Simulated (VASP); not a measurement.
# Ni (Fm-3m) in VASP: further runs

Ni is run at these levels: PBE; tasks: single point.

Everything below comes from runs of VASP 6.6.1. Logs are shortened: lines on timing, memory, paths and dates and some standing lists are left out, and cuts for length are marked.

## Step 1: The cell of the first run

The structure is cubic, space group Fm-3m (No. 225). The conventional cell has a = 3.539 Å, b = 3.539 Å, c = 3.539 Å, α = 90.00°, β = 90.00°, γ = 90.00°. Within 3.3 Å of Ni (site symmetry m-3m) lie 12 Ni at 2.50 Å.

## Step 2: Single point, PBE, collinear spin, ferromagnetic start

INCAR reads:

```
SYSTEM = Ni
PREC     = Accurate       ! precision mode
ENCUT    = 600            ! plane-wave cutoff, eV
EDIFF    = 1E-6           ! SCF threshold, eV
ISMEAR   = -1             ! smearing method
SIGMA    = 0.05           ! smearing width, eV
LREAL    = .FALSE.        ! projectors in reciprocal space
LASPH    = .TRUE.         ! aspherical terms in the spheres
NELM     = 200            ! most SCF steps
ALGO     = Normal         ! electronic algorithm
ISIF     = 2              ! what is computed and relaxed
LWAVE    = .FALSE.        ! write WAVECAR
LCHARG   = .TRUE.         ! write CHGCAR
ISPIN    = 2              ! spin polarisation
MAGMOM   = 2              ! initial moments
LORBIT   = 11             ! projections on sites
LMAXMIX  = 4              ! l up to which the mixer works
GGA      = PE             ! functional
LELF     = .TRUE.         ! ELF
LVHAR    = .TRUE.       
NBANDS   = 15             ! bands
GGA_COMPAT= .FALSE.
```

KPOINTS reads:

```
regular mesh
0
G
  12 12 12
  0 0 0
```

POSCAR reads:

```
Ni
1.0
    0.0000000000      1.7694000000      1.7694000000
    1.7694000000      0.0000000000      1.7694000000
    1.7694000000      1.7694000000      0.0000000000
Ni
1
Direct
    0.0000000000      0.0000000000      0.0000000000
```

Potentials or basis: VASP PAW PBE potentials, release 64 (Ni).

Run with:

```console
$ cat potpaw_PBE.64/Ni/POTCAR > POTCAR
$ mpirun -np 1 vasp_std > vasp.out
```

OUTCAR:

```text
SYSTEM = Ni
   PREC = Accurate
   ENCUT = 600
   EDIFF = 1E-6
   ISMEAR = -1
   LREAL = .FALSE.
   LASPH = .TRUE.
   NELM = 200
   ISIF = 2
   ISPIN = 2
   LORBIT = 11
   GGA = PE

 ion  position               nearest neighbor table
   1  0.000  0.000  0.000-

  LATTYP: Found a face centered cubic cell.
 ALAT       =     3.5388000000

  Lattice vectors:

 A1 = (   0.0000000000,   1.7694000000,   1.7694000000)
 A2 = (   1.7694000000,   0.0000000000,   1.7694000000)
 A3 = (   1.7694000000,   1.7694000000,   0.0000000000)

Analysis of symmetry for initial positions (statically):
=====================================================================
 Subroutine PRICEL returns:
 Original cell was already a primitive cell.

 Routine SETGRP: Setting up the symmetry group for a
 face centered cubic supercell.

 Subroutine GETGRP returns: Found 48 space group operations
 (whereof 48 operations were pure point group operations)
 out of a pool of 48 trial point group operations.

The static configuration has the point symmetry O_h .

Analysis of symmetry for dynamics (positions and initial velocities):
=====================================================================
 Subroutine PRICEL returns:
 Original cell was already a primitive cell.

 Routine SETGRP: Setting up the symmetry group for a
 face centered cubic supercell.

 Subroutine GETGRP returns: Found 48 space group operations
 (whereof 48 operations were pure point group operations)
 out of a pool of 48 trial point group operations.

The dynamic configuration has the point symmetry O_h .

Analysis of structural, dynamic, and magnetic symmetry:
=====================================================================
 Subroutine PRICEL returns:
 Original cell was already a primitive cell.

 Routine SETGRP: Setting up the symmetry group for a
 face centered cubic supercell.

 Subroutine GETGRP returns: Found 48 space group operations
 (whereof 48 operations were pure point group operations)
 out of a pool of 48 trial point group operations.

The overall configuration has the point symmetry O_h .

 Subroutine INISYM returns: Found 48 space group operations
 (whereof 48 operations are pure point group operations),
 and found     1 'primitive' translations

----------------------------------------------------------------------------------------

                                     Primitive cell

  volume of cell :      11.0792

  direct lattice vectors                    reciprocal lattice vectors
     0.000000000  1.769400000  1.769400000    -0.282581666  0.282581666  0.282581666
     1.769400000  0.000000000  1.769400000     0.282581666 -0.282581666  0.282581666
     1.769400000  1.769400000  0.000000000     0.282581666  0.282581666 -0.282581666

  length of vectors
     2.502309477  2.502309477  2.502309477     0.489445803  0.489445803  0.489445803

  position of ions in fractional coordinates (direct lattice)
     0.000000000  0.000000000  0.000000000

  ion indices of the primitive-cell ions
   primitive index   ion index
                 1           1

----------------------------------------------------------------------------------------

 KPOINTS: regular mesh

Automatic generation of k-mesh.
 Grid dimensions read from file:
 generate k-points for:   12   12   12

 Generating k-lattice:

  Cartesian coordinates                     Fractional coordinates (reciprocal lattice)
    -0.023548472  0.023548472  0.023548472     0.083333333  0.000000000  0.000000000
     0.023548472 -0.023548472  0.023548472     0.000000000  0.083333333  0.000000000
     0.023548472  0.023548472 -0.023548472     0.000000000  0.000000000  0.083333333

  Length of vectors
     0.040787150  0.040787150  0.040787150

  Shift w.r.t. Gamma in fractional coordinates (k-lattice)
     0.000000000  0.000000000  0.000000000

 Subroutine IBZKPT returns following result:
 ===========================================

 Found     72 irreducible k-points:

 Following reciprocal coordinates:
            Coordinates               Weight
  0.000000  0.000000  0.000000      1.000000
  0.083333  0.000000  0.000000      8.000000
  0.166667  0.000000  0.000000      8.000000
  0.250000  0.000000  0.000000      8.000000
  0.333333  0.000000  0.000000      8.000000
  0.416667  0.000000  0.000000      8.000000
[... 16 lines left out ...]
  0.500000  0.166667  0.000000     24.000000
 -0.416667  0.166667  0.000000     24.000000
 [... further k-points ...]
   k-points           NKPTS =     72   k-points in BZ     NKDIM =     72   number of bands    NBANDS=     15
   number of dos      NEDOS =    301   number of ions     NIONS =      1
   total plane-waves  NPLWV =   8000
   dimension x,y,z NGX =    20 NGY =   20 NGZ =   20
   dimension x,y,z NGXF=    40 NGYF=   40 NGZF=   40
   ions per type =               1
   NGX,Y,Z   is equivalent  to a cutoff of  13.29, 13.29, 13.29 a.u.
   NGXF,Y,Z  is equivalent  to a cutoff of  26.57, 26.57, 26.57 a.u.
 SYSTEM =  Ni
   PREC   = accura    normal or accurate (medium, high low for compatibility)
   ISTART =      0    job   : 0-new  1-cont  2-samecut
   ICHARG =      2    charge: 1-file 2-atom 10-const
   ISPIN  =      2    spin polarized calculation?
   LNONCOLLINEAR =      F non collinear calculations
   LSORBIT =      F    spin-orbit coupling
   LASPH  =      T    aspherical Exc in radial PAW
   ENCUT  =  600.0 eV  44.10 Ry    6.64 a.u.   5.00  5.00  5.00*2*pi/ulx,y,z
   NELM   =    200;   NELMIN=  2; NELMDL= -5     # of ELM steps
   EDIFF  = 0.1E-05   stopping-criterion for ELM
   LREAL  =      F    real-space projection
   EDIFFG = 0.1E-04   stopping-criterion for IOM
   NSW    =      0    number of steps for IOM
   IBRION =     -1    ionic relax: 0-MD 1-quasi-New 2-CG
   NFREE  =      0    steps in history (QN), initial steepest desc. (CG)
   ISIF   =      2    stress and relaxation
   ISYM   =      2    0-nonsym 1-usesym 2-fastsym
   POTIM  = 0.5000    time-step for ionic-motion
   TEBEG  =    0.0;   TEEND  =   0.0 temperature during run
   PSTRESS=    0.0 pullay stress
   NELECT =      10.0000    total number of electrons
   NUPDOWN=      -1.0000    fix difference up-down
   EMIN   =  10.00;   EMAX   =-10.00  energy-range for DOS
   EFERMI =   0.00;   METHOD = LEGACY
   ISMEAR =    -1;   SIGMA  =   0.05  broadening in eV -4-tet -1-fermi 0-gaus
   EFERMI_NEDOS =   21; number of points for ismear=-14 and -15
   IALGO  =     38    algorithm
   IMIX   =      4    mixing-type and parameters
     AMIX     =   0.40;   BMIX     =  1.00
     AMIX_MAG =   1.60;   BMIX_MAG =  1.00
  volume/ion in A,a.u.               =      11.08        74.77
  Fermi-wavevector in a.u.,A,eV,Ry     =   1.582118  2.989769 34.056697  2.503097
  Thomas-Fermi vector in A             =   2.682090
   LORBIT       =     11    0 simple, 1 ext, 2 COOP (PROOUT), +10 PAW based schemes
   GGA     = PE    functional components
   LHFCALC =     F    Hartree Fock is set to
   AEXX    =    0.0000 exact exchange contribution
   IVDW    =     0    specifies the selected vdW correction
   LEPSILON=     F    determine dielectric tensor
   LRPA    =     F    only Hartree local field effects (RPA)
 spin polarized calculation
  energy-cutoff  :      600.00
  volume of cell :       11.08
 maximum number of plane-waves:       380
   NGX =  9   NGY =  9   NGZ =  9

 number of electron      10.0000009 magnetization       0.6790183

 Free energy of the ion-electron system (eV)
  ---------------------------------------------------
  ext. energy  EPLUGINS =         0.00000000
  ---------------------------------------------------
  free energy    TOTEN  =        -5.47460942 eV

  energy without entropy =       -5.46041749  energy(sigma->0) =       -5.46751346

 E-fermi :   9.1176     XC(G=0): -13.1499

 val. band max:        9.1120738573   @ k =  -0.1667   0.1667   0.0000
 cond. band min:       9.1419425291   @ k =   0.5000   0.1667   0.0833
 fundamental gap:      0.0298686718
 Fermi energy:         9.1175535390

 spin component 1

 k-point     1 :       0.0000    0.0000    0.0000
  band No.  band energies     occupation
      1       0.2367      1.00000
      2       6.6929      1.00000
      3       6.6929      1.00000
      4       6.6929      1.00000
      5       7.8431      1.00000
      6       7.8431      1.00000
      7      32.6964      0.00000
      8      36.4073      0.00000
      9      36.4073      0.00000
     10      36.4073      0.00000
     11      39.2829      0.00000
     12      39.2829      0.00000
     13      39.2829      0.00000
     14      42.3006      0.00000
     15      48.3827      0.00000

 k-point     2 :       0.0833    0.0000    0.0000
  band No.  band energies     occupation
      1       0.5039      1.00000
      2       6.6275      1.00000
      3       6.7499      1.00000
      4       6.7499      1.00000
      5       7.8200      1.00000
      6       7.8200      1.00000
      7      31.5418      0.00000
      8      34.1480      0.00000
      9      35.8185      0.00000
     10      35.8185      0.00000
     11      40.1706      0.00000
     12      40.1706      0.00000
     13      40.5155      0.00000
     14      44.5584      0.00000
     15      46.2951      0.00000
[... 365 lines left out ...]
      3       6.8059      1.00000
      4       7.1190      1.00000
      5       8.4950      1.00000
      6      10.7355      0.00000
      7      15.8021      0.00000
      8      26.6475      0.00000
      9      29.2585      0.00000
     10      31.3165      0.00000
     11      41.5565      0.00000
     12      41.6661      0.00000
     13      45.7885      0.00000
     14      48.2590      0.00000
     15      55.0006      0.00000

 k-point    24 :      -0.4167    0.1667    0.0000
  band No.  band energies     occupation
      1       4.8989      1.00000
      2       6.3383      1.00000
      3       6.9081      1.00000
      4       7.0822      1.00000
      5       8.3395      1.00000
      6      11.2575      0.00000
      7      15.1360      0.00000
      8      25.6604      0.00000
      9      30.3644      0.00000
     10      31.6149      0.00000
     11      40.6649      0.00000
     12      41.1799      0.00000
     13      48.0015      0.00000
     14      50.6797      0.00000
     15      51.8897      0.00000

 [... further k-points ...]

 spin component 2

 k-point     1 :       0.0000    0.0000    0.0000
  band No.  band energies     occupation
      1       0.2016      1.00000
      2       7.5051      1.00000
      3       7.5051      1.00000
      4       7.5051      1.00000
      5       8.4812      1.00000
      6       8.4812      1.00000
      7      32.5203      0.00000
      8      36.3946      0.00000
      9      36.3946      0.00000
     10      36.3946      0.00000
     11      39.3912      0.00000
     12      39.3913      0.00000
     13      39.3913      0.00000
     14      42.1738      0.00000
     15      48.5893      0.00000

 k-point     2 :       0.0833    0.0000    0.0000
  band No.  band energies     occupation
      1       0.4692      1.00000
      2       7.4296      1.00000
      3       7.5641      1.00000
      4       7.5641      1.00000
      5       8.4570      1.00000
      6       8.4570      1.00000
      7      31.4898      0.00000
      8      34.0863      0.00000
      9      35.8487      0.00000
     10      35.8487      0.00000
     11      40.2246      0.00000
     12      40.2246      0.00000
     13      40.4870      0.00000
     14      44.5178      0.00000
     15      46.4696      0.00000
[... 365 lines left out ...]
      3       7.4402      1.00000
      4       7.8021      1.00000
      5       9.3170      0.01819
      6      11.1284      0.00000
      7      16.1282      0.00000
      8      26.7063      0.00000
      9      29.3367      0.00000
     10      31.3517      0.00000
     11      41.5895      0.00000
     12      41.6387      0.00000
     13      45.8446      0.00000
     14      48.4400      0.00000
     15      55.9733      0.00000

 k-point    24 :      -0.4167    0.1667    0.0000
  band No.  band energies     occupation
      1       5.4013      1.00000
      2       6.8356      1.00000
      3       7.4946      1.00000
      4       7.7497      1.00000
      5       9.1674      0.26958
      6      11.5936      0.00000
      7      15.5140      0.00000
      8      25.7392      0.00000
      9      30.4457      0.00000
     10      31.6161      0.00000
     11      40.7093      0.00000
     12      41.1532      0.00000
     13      48.1000      0.00000
     14      50.8117      0.00000
     15      51.9778      0.00000

 [... further k-points ...]
[... 5 lines left out ...]
  --------------------------------------------------------------------------------------
  -------------------------------------------------------------------------------------
  Total       -0.2051294     -0.2051294     -0.2051294      0.0000000      0.0000000     -0.0000000
  in kB      -29.6640517    -29.6640517    -29.6640517      0.0000000      0.0000000     -0.0000000
  external PRESSURE =     -29.6640517 kB  Pullay stress =       0.0000000 kB

 VOLUME and BASIS-vectors are now :
 -----------------------------------------------------------------------------
  energy-cutoff  :      600.00
  volume of cell :       11.08
      direct lattice vectors                 reciprocal lattice vectors
     0.000000000  1.769400000  1.769400000    -0.282581666  0.282581666  0.282581666
     1.769400000  0.000000000  1.769400000     0.282581666 -0.282581666  0.282581666
     1.769400000  1.769400000  0.000000000     0.282581666  0.282581666 -0.282581666

 POSITION                                       TOTAL-FORCE (eV/Angst)
 -----------------------------------------------------------------------------------
      0.00000      0.00000      0.00000        -0.000000     -0.000000     -0.000000
 -----------------------------------------------------------------------------------
    total drift:                                0.000000      0.000000      0.000000

  FREE ENERGIE OF THE ION-ELECTRON SYSTEM (eV)
  ---------------------------------------------------
  free  energy   TOTEN  =        -5.4746094250 eV

  energy  without entropy=       -5.4604174907  energy(sigma->0) =       -5.46751346

 total charge

# of ion       s       p       d       tot
------------------------------------------
    1        0.492   0.483   8.302   9.277

 magnetization (x)

# of ion       s       p       d       tot
------------------------------------------
    1       -0.006  -0.026   0.724   0.693
```

Wall time 26 s (1 thread of Intel Xeon (Emerald Rapids), shared host); peak memory 0.15 GiB.

Results:

```yaml
Free_energy: -5.4746 eV
Pressure: -3.0 GPa
Net_moment: 0.68 μB per cell
Site_moments: Ni +0.69 μB
Valence_electrons_inside_the_program's_atomic_spheres: Ni 9.28
```

(Continued in part 2 of 2.)
